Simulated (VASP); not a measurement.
The system is HfC (WC type).

```xyz
2
Lattice="3.0325 0.0000 0.0000 -1.5162 2.6262 0.0000 0.0000 0.0000 2.9718" Properties=species:S:1:pos:R:3 pbc="T T T"
Hf    0.0000    0.0000    0.0000
C     0.0000    1.7508    1.4859
```

```yaml
Program: VASP 6.6.1
Task: relaxation of cell and atoms
Functional: PBE
Potentials_or_basis: VASP PAW PBE potentials, release 64 (Hf_pv, C)
Cutoff: 600 eV
k_mesh: 14 × 14 × 13
Occupations: fermi-dirac, width 0.08 eV
Spin: no spin polarisation
```

At the start: pressure 23.6 GPa; volume 11.83 Å³/atom.

Where does the relaxation end?

Over 9 steps the energy falls by 161.4 meV/atom and the volume is 13.16 Å³/atom (+11.2 %); space group P-6m2 (No. 187, to 0.1 Å) before and after.

The path:
| step | energy change (eV) | largest force (eV/Å) | pressure (GPa) | volume (Å³) |
| --- | --- | --- | --- | --- |
| 1 | 0.0000 | 0.0000 | 23.61 | 23.67 |
| 2 | -0.0552 | 0.0000 | -20.12 | 30.02 |
| 3 | -0.3040 | 0.0000 | -4.06 | 26.76 |
| 4 | -0.3042 | 0.0000 | -3.58 | 26.69 |
| 5 | -0.3122 | 0.0000 | 3.13 | 26.01 |
| 6 | -0.3229 | 0.0000 | 0.04 | 26.31 |
| 7 | -0.3229 | 0.0000 | 0.11 | 26.30 |
| 8 | -0.3229 | 0.0000 | -0.12 | 26.33 |
| 9 | -0.3229 | 0.0000 | 0.00 | 26.31 |

Final structure:
```yaml
crystal:
  lattice:
    - [3.23244, 0.00000, 0.00000]
    - [-1.61622, 2.79937, 0.00000]
    - [0.00000, 0.00000, 2.90806]
  atoms:
    - { symbol: Hf, position: [0.00000, 0.00000, 0.00000] }
    - { symbol: C, position: [0.33333, 0.66667, 0.50000] }
```

The PBE cell relaxation behind this (2 atoms in its input) took 97 s on one MPI rank of Intel Xeon Platinum 8488C (Sapphire Rapids). The command was `mpirun -np 1 vasp_std > vasp.out`. The host was shared, so the time is rough.
